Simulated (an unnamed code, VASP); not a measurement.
# Ti6H: VASP beside the unnamed code

```xyz
14
Lattice="5.8763 0.0000 0.0000 0.0000 4.6505 0.0000 0.0000 0.0000 23.7842" Properties=species:S:1:pos:R:3 pbc="T T T"
Ti    0.0000    3.4878    4.0000
Ti    2.9382    3.4878    4.0000
Ti    1.4691    1.1626    4.8482
Ti    4.4072    1.1626    4.8482
Ti    1.4691    3.4878    6.5445
Ti    4.4072    3.4878    6.5445
Ti    0.0000    1.1626    7.3671
Ti    2.9382    1.1626    7.3671
Ti    0.0000    3.4878    8.9834
Ti    2.9382    3.4878    8.9834
Ti    1.4691    1.1626    9.7842
Ti    4.4072    1.1626    9.7842
H     0.8786    1.1626   12.7842
H     2.0596    1.1626   12.7842
```

Alike in both runs: task single point; functional PBE; k mesh 5 × 6 × 1; occupations gaussian, width 0.1 eV; no spin polarisation.

|  | VASP | unnamed code |
| --- | --- | --- |
| version | VASP 6.6.1 | unnamed code |
| potentials or method | VASP PAW PBE potentials, release 64 (Ti_sv, H) | scalar-relativistic, plane waves, PAW |
| plane-wave cutoff (eV) | 520 | 420 |
| valence electrons in the cell | 146 | 146 |

|  | VASP | unnamed code | unnamed code less VASP |
| --- | --- | --- | --- |
| gap on the k mesh at the Fermi level (eV) | none | none | - |
| rms of the force components (eV/Å) | 0.897 | 0.897 | -0.0005 |

Atom by atom the forces differ by 0.006 eV/Å (rms over components). A gap of «none» marks a metal or a gap that the smearing closes. The functional is the same, so the differences come from potentials, cutoffs and numerics. The unnamed code's warnings: vacuum below fermi.

Cost of the runs:

- unnamed code: 69 s of wall time on 4 threads of an Arm Neoverse N1, started by `dft run input.yaml --threads 4 --pin off --max-ram 12288MiB --backend cpu --events-out ev --progress --plain --runs-dir out`.

Each run was timed once on a host shared with other jobs, which can slow it. A run may also have computed things that aren't shown. The unnamed code was a development build. These times show the scale of the cost.
